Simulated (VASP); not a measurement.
# HfSi2 (Cmcm) in VASP: single point with PBEsol

Aim: the single point of HfSi2 with PBEsol.

Program: VASP 6.6.1. These are calculated values, not measurements. Logs are shortened: lines on timing, memory, paths and dates and some standing lists are left out, and cuts for length are marked.

**1. The cell of the first run**

The structure is orthorhombic, space group Cmcm (No. 63). Conventional cell: a = 3.650 Å, b = 14.345 Å, c = 3.636 Å, α = 90.00°, β = 90.00°, γ = 90.00°. Within 3.7 Å of Hf (site symmetry m2m) lie 10 Si at 2.67 to 2.93 Å and 6 Hf at 3.51 to 3.65 Å. Within 3.2 Å of Si (site symmetry m2m) lie 2 Si at 2.41 Å and 6 Hf at 2.67 to 2.93 Å. Si (site symmetry m2m) has 8 Si at 2.58 to 3.34 Å and 4 Hf at 2.77 Å within 3.4 Å.

**2. Single point, PBEsol**

File INCAR:

```
SYSTEM = HfSi2
ALGO = Normal
EDIFF = 1E-6
ENCUT = 500
GGA = PS
GGA_COMPAT = .FALSE.
ISIF = 2
ISMEAR = 0
LASPH = .TRUE.
LCHARG = .TRUE.
LELF = .TRUE.
LREAL = .FALSE.
LVHAR = .TRUE.
LWAVE = .FALSE.
NBANDS = 111
NELM = 120
PREC = Accurate
SIGMA = 0.1
```

File KPOINTS:

```
k-points
0
G
  4 3 4
  0 0 0
```

File POSCAR:

```
HfSi2
1.0
    3.6500013609      0.0000000000     -7.2722040877
    7.3000027217      0.0000000000      3.6361020438
    1.8250006804     -7.1724995419     -3.6361020438
Hf Si
10 20
Direct
    0.4046964275      0.3500000000      0.7906071451
    0.0046964275      0.5500000000      0.7906071451
    0.6046964275      0.7500000000      0.7906071451
    0.2046964275      0.9500000000      0.7906071451
    0.8046964275      0.1500000000      0.7906071451
    0.3953035725      0.2500000000      0.2093928549
    0.9953035725      0.4500000000      0.2093928549
    0.5953035725      0.6500000000      0.2093928549
    0.1953035725      0.8500000000      0.2093928549
    0.7953035725      0.0500000000      0.2093928549
    0.7448176376      0.3500000000      0.1103647248
    0.3448176376      0.5500000000      0.1103647248
    0.9448176376      0.7500000000      0.1103647248
    0.5448176376      0.9500000000      0.1103647248
    0.1448176376      0.1500000000      0.1103647248
    0.0551823624      0.2500000000      0.8896352752
    0.6551823624      0.4500000000      0.8896352752
    0.2551823624      0.6500000000      0.8896352752
    0.8551823624      0.8500000000      0.8896352752
    0.4551823624      0.0500000000      0.8896352752
    0.0497805134      0.3500000000      0.5004389731
    0.6497805134      0.5500000000      0.5004389731
    0.2497805134      0.7500000000      0.5004389731
    0.8497805134      0.9500000000      0.5004389731
    0.4497805134      0.1500000000      0.5004389731
    0.7502194866      0.2500000000      0.4995610269
    0.3502194866      0.4500000000      0.4995610269
    0.9502194866      0.6500000000      0.4995610269
    0.5502194866      0.8500000000      0.4995610269
    0.1502194866      0.0500000000      0.4995610269
```

Potentials or basis: VASP PAW PBE potentials, release 64 (Hf_pv, Si).

On the command line:

```console
$ cat potpaw_PBE.64/Hf_pv/POTCAR potpaw_PBE.64/Si/POTCAR > POTCAR
$ mpirun -np 1 vasp_std > vasp.out
```

OUTCAR:

```text
SYSTEM = HfSi2
   EDIFF = 1E-6
   ENCUT = 500
   GGA = PS
   ISIF = 2
   ISMEAR = 0
   LASPH = .TRUE.
   LREAL = .FALSE.
   NELM = 120
   PREC = Accurate

 ion  position               nearest neighbor table
   1  0.405  0.350  0.791-  17 2.67  20 2.67  18 2.67  16 2.67  22 2.77  25 2.77  27 2.77  26 2.77
                            12 2.93  15 2.93   6 3.51   7 3.51   2 3.64   5 3.64   4 3.65   3 3.65
   2  0.005  0.550  0.791-  18 2.67  16 2.67  19 2.67  17 2.67  23 2.77  21 2.77  28 2.77  27 2.77
                            13 2.93  11 2.93   7 3.51   8 3.51   1 3.64   3 3.64   5 3.65   4 3.65
   3  0.605  0.750  0.791-  19 2.67  17 2.67  20 2.67  18 2.67  24 2.77  22 2.77  29 2.77  28 2.77
                            14 2.93  12 2.93   8 3.51   9 3.51   2 3.64   4 3.64   5 3.65   1 3.65
   4  0.205  0.950  0.791-  20 2.67  18 2.67  16 2.67  19 2.67  25 2.77  23 2.77  30 2.77  29 2.77
                            15 2.93  13 2.93   9 3.51  10 3.51   5 3.64   3 3.64   1 3.65   2 3.65
   5  0.805  0.150  0.791-  16 2.67  19 2.67  17 2.67  20 2.67  21 2.77  24 2.77  26 2.77  30 2.77
                            11 2.93  14 2.93  10 3.51   6 3.51   4 3.64   1 3.64   3 3.65   2 3.65
   6  0.395  0.250  0.209-  15 2.67  12 2.67  14 2.67  11 2.67  30 2.77  27 2.77  25 2.77  21 2.77
                            20 2.93  17 2.93   1 3.51   5 3.51   7 3.64  10 3.64   9 3.65   8 3.65
   7  0.995  0.450  0.209-  11 2.67  13 2.67  15 2.67  12 2.67  26 2.77  28 2.77  21 2.77  22 2.77
                            16 2.93  18 2.93   2 3.51   1 3.51   8 3.64   6 3.64   9 3.65  10 3.65
   8  0.595  0.650  0.209-  12 2.67  14 2.67  11 2.67  13 2.67  27 2.77  29 2.77  22 2.77  23 2.77
                            17 2.93  19 2.93   3 3.51   2 3.51   7 3.64   9 3.64   6 3.65  10 3.65
   9  0.195  0.850  0.209-  13 2.67  15 2.67  12 2.67  14 2.67  28 2.77  30 2.77  23 2.77  24 2.77
[... 39 lines left out ...]
  29  0.550  0.850  0.500-  24 2.58  22 2.58  25 2.58  23 2.58  10 2.77   8 2.77   3 2.77   4 2.77

  30  0.150  0.050  0.500-  25 2.58  23 2.58  21 2.58  24 2.58   6 2.77   9 2.77   4 2.77   5 2.77

  LATTYP: Found a base centered monoclinic cell.
 ALAT       =     8.1367968039
 B/A-ratio  =     1.7629786548
 C/A-ratio  =     1.0022917948
 COS(beta)  =    -0.0030522329

  Lattice vectors:

 A1 = (  -1.8250006804,   7.1724995419,   3.6361020438)
 A2 = (  -1.8250006805,  -7.1724995419,   3.6361020439)
 A3 = (   7.3000027217,   0.0000000000,   3.6361020438)

Analysis of symmetry for initial positions (statically):
=====================================================================
 Subroutine PRICEL returns following result:

  LATTYP: Found a base centered orthorhombic cell.
 ALAT       =     3.6500013609
 B/A-ratio  =     3.9301352700
 C/A-ratio  =     0.9961919694

  Lattice vectors:

 A1 = (  -1.8250006804,   7.1724995419,  -0.0000000000)
 A2 = (  -1.8250006805,  -7.1724995419,   0.0000000001)
 A3 = (  -0.0000000000,   0.0000000000,   3.6361020438)

   5 primitive cells build up your supercell.

 Routine SETGRP: Setting up the symmetry group for a
 base centered monoclinic supercell.

 Subroutine GETGRP returns: Found  4 space group operations
 (whereof  2 operations were pure point group operations)
 out of a pool of  4 trial point group operations.

The static configuration has the point symmetry S_2 .
 The point group associated with its full space group is C_2h.

Analysis of symmetry for dynamics (positions and initial velocities):
=====================================================================
 Subroutine PRICEL returns following result:

  LATTYP: Found a base centered orthorhombic cell.
 ALAT       =     3.6500013609
 B/A-ratio  =     3.9301352700
 C/A-ratio  =     0.9961919694

  Lattice vectors:

 A1 = (  -1.8250006804,   7.1724995419,  -0.0000000000)
 A2 = (  -1.8250006805,  -7.1724995419,   0.0000000001)
 A3 = (  -0.0000000000,   0.0000000000,   3.6361020438)

   5 primitive cells build up your supercell.

 Routine SETGRP: Setting up the symmetry group for a
 base centered monoclinic supercell.

 Subroutine GETGRP returns: Found  4 space group operations
 (whereof  2 operations were pure point group operations)
 out of a pool of  4 trial point group operations.

The dynamic configuration has the point symmetry S_2 .
 The point group associated with its full space group is C_2h.

 Subroutine INISYM returns: Found  4 space group operations
 (whereof  2 operations are pure point group operations),
 and found     5 'primitive' translations

[... 32 lines left out ...]

 KPOINTS: k-points

Automatic generation of k-mesh.
 Grid dimensions read from file:
 generate k-points for:    4    3    4

 Generating k-lattice:

  Cartesian coordinates                     Fractional coordinates (reciprocal lattice)
     0.013698625  0.017427676 -0.027501978     0.250000000  0.000000000  0.000000000
     0.036529667 -0.000000000  0.018334652     0.000000000  0.333333333  0.000000000
     0.000000000 -0.034855353  0.000000000     0.000000000  0.000000000  0.250000000

  Length of vectors
     0.035323293  0.040872681  0.034855353

  Shift w.r.t. Gamma in fractional coordinates (k-lattice)
     0.000000000  0.000000000  0.000000000

 Subroutine IBZKPT returns following result:
 ===========================================

 Found     17 irreducible k-points:

 Following reciprocal coordinates:
            Coordinates               Weight
  0.000000  0.000000  0.000000      1.000000
  0.250000 -0.000000  0.000000      4.000000
  0.500000 -0.000000  0.000000      2.000000
  0.000000  0.333333 -0.000000      2.000000
  0.250000  0.333333  0.000000      4.000000
  0.500000  0.333333 -0.000000      4.000000
[... 9 lines left out ...]
  0.000000  0.000000  0.500000      1.000000
  0.000000  0.333333  0.500000      2.000000
   k-points           NKPTS =     17   k-points in BZ     NKDIM =     17   number of bands    NBANDS=    111
   number of dos      NEDOS =    301   number of ions     NIONS =     30
   total plane-waves  NPLWV = 216000
   dimension x,y,z NGX =    60 NGY =   60 NGZ =   60
   dimension x,y,z NGXF=   120 NGYF=  120 NGZF=  120
   ions per type =              10  20
   NGX,Y,Z   is equivalent  to a cutoff of  12.26, 12.23, 12.10 a.u.
   NGXF,Y,Z  is equivalent  to a cutoff of  24.52, 24.46, 24.19 a.u.
 SYSTEM =  HfSi2
   PREC   = accura    normal or accurate (medium, high low for compatibility)
   ISTART =      0    job   : 0-new  1-cont  2-samecut
   ICHARG =      2    charge: 1-file 2-atom 10-const
   ISPIN  =      1    spin polarized calculation?
   LNONCOLLINEAR =      F non collinear calculations
   LSORBIT =      F    spin-orbit coupling
   LASPH  =      T    aspherical Exc in radial PAW
   ENCUT  =  500.0 eV  36.75 Ry    6.06 a.u.  14.84 14.87 15.03*2*pi/ulx,y,z
   NELM   =    120;   NELMIN=  2; NELMDL= -5     # of ELM steps
   EDIFF  = 0.1E-05   stopping-criterion for ELM
   LREAL  =      F    real-space projection
   EDIFFG = 0.1E-04   stopping-criterion for IOM
   NSW    =      0    number of steps for IOM
   IBRION =     -1    ionic relax: 0-MD 1-quasi-New 2-CG
   NFREE  =      0    steps in history (QN), initial steepest desc. (CG)
   ISIF   =      2    stress and relaxation
   ISYM   =      2    0-nonsym 1-usesym 2-fastsym
   POTIM  = 0.5000    time-step for ionic-motion
   TEBEG  =    0.0;   TEEND  =   0.0 temperature during run
   PSTRESS=    0.0 pullay stress
   NELECT =     180.0000    total number of electrons
   NUPDOWN=      -1.0000    fix difference up-down
   EMIN   =  10.00;   EMAX   =-10.00  energy-range for DOS
   EFERMI =   0.00;   METHOD = LEGACY
   ISMEAR =     0;   SIGMA  =   0.10  broadening in eV -4-tet -1-fermi 0-gaus
   EFERMI_NEDOS =   21; number of points for ismear=-14 and -15
   IALGO  =     38    algorithm
   IMIX   =      4    mixing-type and parameters
     AMIX     =   0.40;   BMIX     =  1.00
     AMIX_MAG =   1.60;   BMIX_MAG =  1.00
  volume/ion in A,a.u.               =      15.87       107.06
  Fermi-wavevector in a.u.,A,eV,Ry     =   1.183884  2.237216 19.069669  1.401581
  Thomas-Fermi vector in A             =   2.320109
   LORBIT       =      0    0 simple, 1 ext, 2 COOP (PROOUT), +10 PAW based schemes
   GGA     = PS    functional components
   LHFCALC =     F    Hartree Fock is set to
   AEXX    =    0.0000 exact exchange contribution
   IVDW    =     0    specifies the selected vdW correction
   LEPSILON=     F    determine dielectric tensor
   LRPA    =     F    only Hartree local field effects (RPA)
 non-spin polarized calculation
 Gauss-broadening in eV      SIGMA  =   0.10
  energy-cutoff  :      500.00
  volume of cell :      475.96
 maximum number of plane-waves:     12108
   NGX = 29   NGY = 29   NGZ = 31

 number of electron     180.0000021 magnetization

 Free energy of the ion-electron system (eV)
  ---------------------------------------------------
  ext. energy  EPLUGINS =         0.00000000
  ---------------------------------------------------
  free energy    TOTEN  =      -239.98344989 eV

  energy without entropy =     -239.95041770  energy(sigma->0) =     -239.96693379

 E-fermi :   8.6270     XC(G=0): -11.5889

 val. band max:        8.6258602309   @ k =   0.2500   0.3333   0.0000
 cond. band min:       8.6273627130   @ k =  -0.2500  -0.3333   0.2500
 fundamental gap:      0.0015024821
 Fermi energy:         8.6269675587

 k-point     1 :       0.0000    0.0000    0.0000
  band No.  band energies     occupation
      1     -22.1633      2.00000
      2     -22.1633      2.00000
      3     -22.1381      2.00000
      4     -22.1381      2.00000
      5     -22.1356      2.00000
      6     -22.1245      2.00000
[... 1774 lines left out ...]
    101      10.2261      0.00000
    102      10.2308      0.00000
 [bands above 102 left out]

------------------------ aborting loop because EDIFF is reached ----------------------------------------

  FORCE on cell =-STRESS in cart. coord.  units (eV):
  Direction    XX          YY          ZZ          XY          YZ          ZX
  --------------------------------------------------------------------------------------
  -------------------------------------------------------------------------------------
  Total        0.9747401      1.2587313      1.0304925      0.0000000     -0.0000000      0.1136258
  in kB        3.2811781      4.2371516      3.4688523      0.0000000     -0.0000000      0.3824882
  external PRESSURE =       3.6623940 kB  Pullay stress =       0.0000000 kB

 VOLUME and BASIS-vectors are now :
 -----------------------------------------------------------------------------
  energy-cutoff  :      500.00
  volume of cell :      475.96
      direct lattice vectors                 reciprocal lattice vectors
     3.650001361  0.000000000 -7.272204088     0.054794500  0.069710705 -0.110007914
     7.300002722  0.000000000  3.636102044     0.109589000 -0.000000000  0.055003957
     1.825000680 -7.172499542 -3.636102044     0.000000000 -0.139421410  0.000000000

 POSITION                                       TOTAL-FORCE (eV/Angst)
 -----------------------------------------------------------------------------------
      5.47500     -5.67063     -4.54513        -0.000000     -0.037838      0.000000
      5.47500     -5.67063     -0.90903        -0.000000     -0.037838      0.000000
      9.12500     -5.67063     -4.54513        -0.000000     -0.037838      0.000000
      9.12500     -5.67063     -0.90903        -0.000000     -0.037838      0.000000
      5.47500     -5.67063     -8.18123        -0.000000     -0.037838      0.000000
      3.65000     -1.50187     -2.72708         0.000000      0.037838     -0.000000
[... 22 lines left out ...]
      9.12500     -3.58310     -2.72708        -0.000000     -0.017679      0.000000
      1.82500     -3.58310     -2.72708        -0.000000     -0.017679      0.000000
 -----------------------------------------------------------------------------------
    total drift:                               -0.000001      0.000001      0.000001

  FREE ENERGIE OF THE ION-ELECTRON SYSTEM (eV)
  ---------------------------------------------------
  free  energy   TOTEN  =      -239.9834498913 eV

  energy  without entropy=     -239.9504176963  energy(sigma->0) =     -239.96693379
```

Wall time 12 min (1 thread of Intel Xeon 6975P-C (Granite Rapids), shared host); peak memory 0.84 GiB.

Results:

```yaml
Free_energy: -239.9834 eV
Pressure: 0.4 GPa
Largest_force: 0.038 eV/Å
Band_gap_on_the_k_mesh: zero (bands 90 and 91 overlap by 0.65 eV)
```

Forces on the atoms (eV/Å):
```
Hf   0.000 -0.038  0.000
Hf   0.000 -0.038  0.000
Hf   0.000 -0.038  0.000
Hf   0.000 -0.038  0.000
Hf   0.000 -0.038  0.000
Hf   0.000  0.038  0.000
Hf   0.000  0.038  0.000
Hf   0.000  0.038  0.000
Hf   0.000  0.038  0.000
Hf   0.000  0.038  0.000
Si   0.000  0.038  0.000
Si   0.000  0.038  0.000
Si   0.000  0.038  0.000
Si   0.000  0.038  0.000
Si   0.000  0.038  0.000
Si   0.000 -0.038  0.000
Si   0.000 -0.038  0.000
Si   0.000 -0.038  0.000
Si   0.000 -0.038  0.000
Si   0.000 -0.038  0.000
Si   0.000  0.018  0.000
Si   0.000  0.018  0.000
Si   0.000  0.018  0.000
Si   0.000  0.018  0.000
Si   0.000  0.018  0.000
Si   0.000 -0.018  0.000
Si   0.000 -0.018  0.000
Si   0.000 -0.018  0.000
Si   0.000 -0.018  0.000
Si   0.000 -0.018  0.000
```

Levels at points of the mesh, in eV from the Fermi level:
```tsv
k point	band 88	band 89	band 90	band 91	band 92	band 93
(0.00, 0.00, 0.00)	-1.98	-1.98	-0.05	0.64	0.64	1.07
(0.50, 0.00, 0.00)	-0.61	-0.56	-0.39	-0.39	0.21	0.21
(0.00, 0.00, 0.50)	-1.62	-1.62	-0.14	-0.14	0.39	0.57
```

Caveat: the PAW data sets were made with another functional, which shifts forces and pressure a little; spin-orbit coupling is left out, which moves the levels of the heavy elements.
